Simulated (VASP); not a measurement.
# CSO in VASP: notebook, part 2 of 2

VASP 6.6.1. The steps go on from the part before.

## 3. Single point, PBE+D3(BJ)

File INCAR:

```
ALGO = Normal ; EDIFF = 1E-6
ENCUT = 520 ; GGA = PE
GGA_COMPAT = False ; ISIF = 2
ISMEAR = -1 ; IVDW = 12
LASPH = True ; LCHARG = False
LREAL = False ; LWAVE = False
NBANDS = 63 ; NELM = 120
PREC = Accurate ; SIGMA = 0.02
```

File KPOINTS:

```
k-points
0
Gamma
  1 1 1
```

File POSCAR:

```
CSO
1.0
    7.3582260000      0.0000000000      0.0000000000
    0.0000000000      7.3582260000      0.0000000000
    0.0000000000      0.0000000000      7.3582260000
O C S
6 6 6
Direct
    0.4443190519      0.0902391419      0.0274386788
    1.0191994647      0.4978373863      0.8388842637
    0.3176580877      0.6080949403      0.5511926380
    0.8041884008      0.7979233038      0.1517485329
    0.6432121003      0.1162508463      0.4248850198
    0.2946634148     -0.0024870125      0.6448021575
    0.3764086615     -0.0446439128      0.0820306416
    0.9875206334      0.3526121649      0.8990754021
    0.4148554285      0.5258740354      0.6493005243
    0.7707428394      0.6570605469      0.2149295224
    0.7175098998      0.0014677451      0.4977422547
    0.2244019143      0.0957160055      0.5429025964
    0.2928830944     -0.2302321239      0.1348558742
    0.9369377891      0.1648223363      0.9809565512
    0.5139282213      0.4028552534      0.7986164056
    0.7375690825      0.4572977237      0.2777571659
    0.8189473930     -0.1551189105      0.5936349332
    0.1479840385      0.2343771447      0.4067284696
```

Potentials or basis: VASP PAW PBE potentials, release 64 (O, C, S).

The run is started by

```bash
$ cat potpaw_PBE.64/O/POTCAR potpaw_PBE.64/C/POTCAR potpaw_PBE.64/S/POTCAR > POTCAR
$ mpirun -np 1 vasp_gam > vasp.out
```

OUTCAR:

```text
EDIFF = 1E-6
   ENCUT = 520
   GGA = PE
   ISIF = 2
   ISMEAR = -1
   IVDW = 12
   LASPH = True
   LREAL = False
   NELM = 120
   PREC = Accurate
 IVDW          = 12

 ion  position               nearest neighbor table
   1  0.444  0.090  0.027-   7 1.18
   2  0.019  0.498  0.839-   8 1.18
   3  0.318  0.608  0.551-   9 1.18
[... 287 lines left out ...]
  -------------------------------------------------------------------------------------
  Total       1.81803     6.82326     2.96155    -1.51988    -2.31135     0.79182
  in kB       7.31127    27.43995    11.90998    -6.11225    -9.29515     3.18431
  external pressure =       15.55 kB  Pullay stress =        0.00 kB

 VOLUME and BASIS-vectors are now :
 -----------------------------------------------------------------------------
  energy-cutoff  :      520.00
  volume of cell :      398.40
      direct lattice vectors                 reciprocal lattice vectors
     7.358226000  0.000000000  0.000000000     0.135902322  0.000000000  0.000000000
     0.000000000  7.358226000  0.000000000     0.000000000  0.135902322  0.000000000
     0.000000000  0.000000000  7.358226000     0.000000000  0.000000000  0.135902322

 POSITION                                       TOTAL-FORCE (eV/Angst)
 -----------------------------------------------------------------------------------
      3.26940      0.66400      0.20190        -0.269409     -0.362125      0.591225
      0.14127      3.66320      6.17270         0.030235     -0.247230      0.137813
      2.33740      4.47450      4.05580         0.886833     -0.179702      0.306973
      5.91740      5.87130      1.11660         0.051959      1.397496     -0.289423
      4.73290      0.85540      3.12640        -1.971595      2.701817     -1.777517
      2.16820      7.33993      4.74460         0.378519     -0.993426      0.860045
[... 10 lines left out ...]
      6.02600      6.21683      4.36810         0.376962     -0.438437      0.611372
      1.08890      1.72460      2.99280        -0.599727      0.588361     -0.699559
 -----------------------------------------------------------------------------------
    total drift:                                0.001465     -0.000413     -0.000350

  FREE ENERGIE OF THE ION-ELECTRON SYSTEM (eV)
  ---------------------------------------------------
  free  energy   TOTEN  =      -120.1952456936 eV

  energy  without entropy=     -120.1952456936  energy(sigma->0) =     -120.19524569
```

stdout:

```text
POSCAR found type information on POSCAR O C S
 POSCAR found :  3 types and      18 ions
 scaLAPACK will be used
 -----------------------------------------------------------------------------
|                                                                             |
|                                                                             |
|     You have a (more or less) 'large supercell' and for larger cells it     |
|     might be more efficient to use real-space projection operators.         |
|     Therefore, try LREAL= Auto in the INCAR file.                           |
|     Mind: For very accurate calculation, you might also keep the            |
|     reciprocal projection scheme (i.e. LREAL=.FALSE.).                      |
|                                                                             |
 -----------------------------------------------------------------------------

 LDA part: xc-table for (Slater+PW92), standard interpolation
 POSCAR, INCAR and KPOINTS ok, starting setup
 FFT: planning ... GRIDC
 FFT: planning ... GRID_SOFT
 FFT: planning ... GRID
 WAVECAR not read
 entering main loop
```

Run time: 53 s. Hardware: 1 thread of Intel Xeon 8481C, shared host; peak memory 0.43 GiB.

What came out:

```yaml
Free_energy: -120.1952 eV
Pressure: 1.6 GPa
Largest_force: 3.788 eV/Å
Dispersion_energy_per_atom: -0.104 eV
```

Forces in eV/Å, atoms in the order of the input:
```
O   -0.269 -0.362  0.591
O    0.030 -0.247  0.138
O    0.887 -0.180  0.307
O    0.052  1.397 -0.289
O   -1.972  2.702 -1.778
O    0.379 -0.993  0.860
C    0.502  0.453 -0.799
C   -0.081  0.403 -0.156
C   -0.377 -0.696  1.029
C    0.060 -1.654 -0.186
C    1.557 -2.425  1.580
C    0.326  0.280 -0.127
S   -0.228 -0.219  0.293
S    0.104 -0.239 -0.209
S   -0.489  1.172 -1.432
S   -0.257  0.459  0.267
S    0.377 -0.438  0.611
S   -0.600  0.588 -0.700
```

Levels at points of the mesh, in eV from the Fermi level:
| k point | band 45 | band 46 | band 47 | band 48 | band 49 | band 50 | band 51 | band 52 |
| --- | --- | --- | --- | --- | --- | --- | --- | --- |
| (0.00, 0.00, 0.00) | -0.85 | -0.75 | -0.72 | -0.50 | 3.85 | 4.05 | 4.12 | 4.20 |

Caveat: the k points lie up to 0.85 Å⁻¹ apart, too coarse for converged energies, forces and pressures; the atoms stand as in a frame of molecular dynamics.
